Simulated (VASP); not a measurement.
Set up this calculation in VASP 6.6.1, as the native input.

| Quantity | Value |
| --- | --- |
| Task | electric field gradients |
| Functional | PBEsol |
| Potentials or basis | VASP PAW PBE potentials, release 64 (Hg, Pd) |
| Cutoff | 400 eV |
| k mesh | 11 × 11 × 9 |
| Occupations | fermi-dirac, width 0.05 eV |
| Spin | no spin polarisation |
| Dipole correction | no |
| Further INCAR settings | ALGO = Normal; EDIFF = 1e-08; NBANDS = 18 |

The structure of HgPd lies in POSCAR:

```
HgPd
1.0
    3.0602520830      0.0000000000      0.0000000000
    0.0000000000      3.0602520830      0.0000000000
    0.0000000000      0.0000000000      3.6920000000
Hg Pd
1 1
Direct
    0.0000000000      0.0000000000      0.0000000000
    0.5000000000      0.5000000000      0.5000000000
```

This cell differs from its parent crystal: equal xx and yy strain of +1 %.

One way to write it, as run:

INCAR

```
PREC = Accurate
ENCUT = 400
EDIFF = 1E-8
ISMEAR = -1
SIGMA = 0.05
LREAL = False
LASPH = True
NELM = 120
ALGO = Normal
ISIF = 2
LWAVE = False
LCHARG = False
GGA = PS
LEFG = True
NBANDS = 18
GGA_COMPAT = False
```

KPOINTS

```
regular mesh
0
Gamma
  11 11 9
```

Potentials or basis: VASP PAW PBE potentials, release 64 (Hg, Pd).

The run is started by

```console
$ cat potpaw_PBE.64/Hg/POTCAR potpaw_PBE.64/Pd/POTCAR > POTCAR
$ mpirun -np 1 vasp_std > vasp.out
```

Results of the run:

The pressure is -2.0 GPa. The band gap on the k mesh is zero (bands 11 and 12 overlap by 3.19 eV). The largest electric field gradient by atom is Hg -79.7; Pd +14.0 V/Å².

Caveat: the cell differs from its parent crystal (equal xx and yy strain of +1 %); without QUAD_EFG the Cq values of the log hold for a quadrupole moment of 1 mb, not for the nuclei; the PAW data sets were made with another functional, which shifts forces and pressure a little; spin-orbit coupling is left out, which moves the levels of the heavy elements.

Wall time 24 s on 1 thread of Intel(R) Xeon(R) Processor (Emerald Rapids), with other jobs on the host, peak memory 0.16 GiB.
